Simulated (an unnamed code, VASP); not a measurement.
# One calculation of WF3, two programs

```
W F
1.0
     5.17549    0.00000    0.00000
     2.58606    6.09681    0.00000
     0.00000    0.00000   13.81787
W F
4 12
Direct
  0.42779 0.07271 0.19631
  0.26407 0.51474 0.41010
  0.21105 0.60400 0.12676
  0.97715 0.09460 0.36361
  0.61675 0.27515 0.05607
  0.32597 0.79224 0.31000
  0.84923 0.88733 0.01943
  0.66210 0.37094 0.24782
  0.99037 0.00278 0.16909
  0.76714 0.47500 0.38118
  0.32490 0.89311 0.03462
  0.03165 0.39148 0.25698
  0.13797 0.30086 0.06970
  0.92414 0.73856 0.29272
  0.64877 0.67205 0.15964
  0.48929 0.11569 0.37540
```

Alike in both runs: task single point; functional PBE; k mesh 4 × 3 × 1; no spin polarisation.

|  | VASP | unnamed code |
| --- | --- | --- |
| version | VASP 6.6.1 | unnamed code |
| potentials or method | VASP PAW PBE potentials, release 64 (W_sv, F) | PAW plane waves |
| plane-wave cutoff (eV) | 520 | 420 |
| occupations | fermi-dirac, width 0.1 eV | fermi-dirac |
| valence electrons in the cell | 140 | 140 |

|  | VASP | unnamed code | unnamed code less VASP |
| --- | --- | --- | --- |
| rms of the force components (eV/Å) | 1.981 | 1.995 | +0.0139 |

Atom by atom the forces differ by 0.018 eV/Å (rms over components). The unnamed code's warnings: xc potential rough in thin density.

Neither program's run includes spin-orbit coupling.
